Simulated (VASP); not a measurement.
Wanted: the native input for a VASP 6.6.1 run.

```
Task                   : single point
Functional             : PBEsol
Potentials or basis    : VASP PAW PBE potentials, release 64 (Sc_sv, Al)
Cutoff                 : 520 eV
k mesh                 : 12 × 12 × 12
Occupations            : gaussian, width 0.15 eV
Spin                   : no spin polarisation
Dipole correction      : no
Further INCAR settings : ALGO = Fast; EDIFF = 1e-06; NBANDS = 26
```

The structure of Sc3Al lies in POSCAR:

```
Sc3Al
1.0
    4.3747949981      0.0000000000      0.0000000000
    0.0000000000      4.3747949981      0.0000000000
    0.0000000000      0.0000000000      4.3747949981
Sc Al
3 1
Direct
    0.5000000000      0.0000000000      0.5000000000
    0.0000000000      0.5000000000      0.5000000000
    0.5000000000      0.5000000000      0.0000000000
    0.0000000000      0.0000000000     -0.1371492836
```

This cell differs from its parent crystal: atom 4 (Al) moved -0.600 Å along Cartesian [0 0 1].

These files were run (other wordings do the same):

INCAR

```
SYSTEM = Sc3Al
PREC = Accurate
ENCUT = 520
EDIFF = 1E-6
ISMEAR = 0
SIGMA = 0.15
LREAL = .False.
LASPH = .True.
NELM = 60
ALGO = Fast
ISIF = 2
LWAVE = .False.
LCHARG = .False.
GGA = PS
NBANDS = 26
```

KPOINTS

```
regular mesh
0
Gamma
  12 12 12
  0 0 0
```

Potentials or basis: VASP PAW PBE potentials, release 64 (Sc_sv, Al).

Run with:

```bash
$ cat potpaw_PBE.64/Sc_sv/POTCAR potpaw_PBE.64/Al/POTCAR > POTCAR
$ mpirun -np 1 vasp_std > vasp.out
```

Results of the run:

- Pressure: 4.5 GPa
- Largest force: 3.028 eV/Å
- Band gap on the k mesh: zero (bands 18 and 19 overlap by 0.79 eV)

Caveat: the cell differs from its parent crystal (atom 4 (Al) moved -0.600 Å along Cartesian [0 0 1]); the cell stands under pressure; the PAW data sets were made with another functional, which shifts forces and pressure a little.

Wall time 11 min on 1 thread of Intel(R) Xeon(R) Platinum 8259CL CPU @ 2.50GHz (Skylake/Cascade Lake), on a shared host, peak memory 0.47 GiB.
